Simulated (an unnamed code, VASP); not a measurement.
Two plane-wave programs on SbAs

Contents of INCAR:

```
SYSTEM = SbAs
PREC     = Accurate       ! precision mode
ENCUT    = 400            ! plane-wave cutoff, eV
EDIFF    = 1E-6           ! SCF threshold, eV
ISMEAR   = 0              ! smearing method
SIGMA    = 0.02           ! smearing width, eV
LREAL    = .False.        ! projectors in reciprocal space
LASPH    = .True.         ! aspherical terms in the spheres
NELM     = 120            ! most SCF steps
ALGO     = Normal         ! electronic algorithm
ISIF     = 2              ! what is computed and relaxed
LWAVE    = .False.        ! write WAVECAR
LCHARG   = .True.         ! write CHGCAR
LDIPOL   = .True.       
IDIPOL   = 3            
DIPOL    = 0.5 0.5 0.500
GGA      = PE             ! functional
IVDW     = 12             ! dispersion correction
LELF     = .True.         ! ELF
LVHAR    = .True.       
LVACPOTAV= .True.       
NBANDS   = 12             ! bands
GGA_COMPAT= .False.      
NELMDL   = -8
```

Contents of KPOINTS:

```
Automatic mesh
0
Gamma
  9 9 1
  0 0 0
```

Contents of POSCAR:

```
SbAs
1.0
    3.8920000000      0.0000000000      0.0000000000
   -1.9460000000      3.3705708715      0.0000000000
    0.0000000000      0.0000000000     28.0000000000
As Sb
1 1
Direct
    0.3333333333      0.6666666667      0.5000000000
    0.6666666667      0.3333333333      0.5000000000
```

Input for the unnamed code:

```yaml
crystal:
  lattice:
    - [3.892, 0.0, 0.0]
    - [-1.946, 3.3705708715, 0.0]
    - [0.0, 0.0, 28.0]
  atoms:
    - { symbol: As, position: [0.3333333333, 0.6666666667, 0.5] }
    - { symbol: Sb, position: [0.6666666667, 0.3333333333, 0.5] }
  periodic: [true, true, false]
basis:
  ecutwfc: 420
kpoints:
  mp_grid: { grid: [9, 9, 1] }
hamiltonian:
  xc: pbe
  dispersion: d3bj
scf:
  occupations: { method: gaussian, width: 0.02 }
output:
  forces: true
  stress: true
  eigenvalues: true
```

Alike in both runs: task single point; functional PBE; dispersion D3(BJ); k mesh 9 × 9 × 1; occupations gaussian, width 0.02 eV; no spin polarisation.

|  | VASP | unnamed code |
| --- | --- | --- |
| version | VASP 6.6.1 | unnamed code |
| potentials or method | VASP PAW PBE potentials, release 64 (As, Sb), cutoff 400 eV | scalar-relativistic, plane waves, PAW |
| valence electrons in the cell | 10 | 30 |

```csv
,VASP,unnamed code,unnamed code less VASP
gap on the k mesh at the Fermi level (eV),none,none,-
"work function, face that differs most (eV)",3.95,3.96,+0.014
```

A gap of «none» marks a metal or a gap that the smearing closes. VASP's potentials hold 10 valence electrons a cell and the unnamed code's 30, so a difference there can come from the potentials and not from the codes.

Neither program's run includes spin-orbit coupling.

Cost of the runs:

- unnamed code: 7.6 s of wall time on 1 thread of an Intel Xeon Platinum 8375C (Ice Lake), started by `dft run input.yaml --threads 1 --pin off --max-ram 3072MiB --backend cpu --events-out ev --progress --plain --runs-dir out`.

Each time is that of a single run on a host shared with other jobs, which can slow it. A time includes anything else that the run computed. The unnamed code was a development build. These times show the scale of the cost.
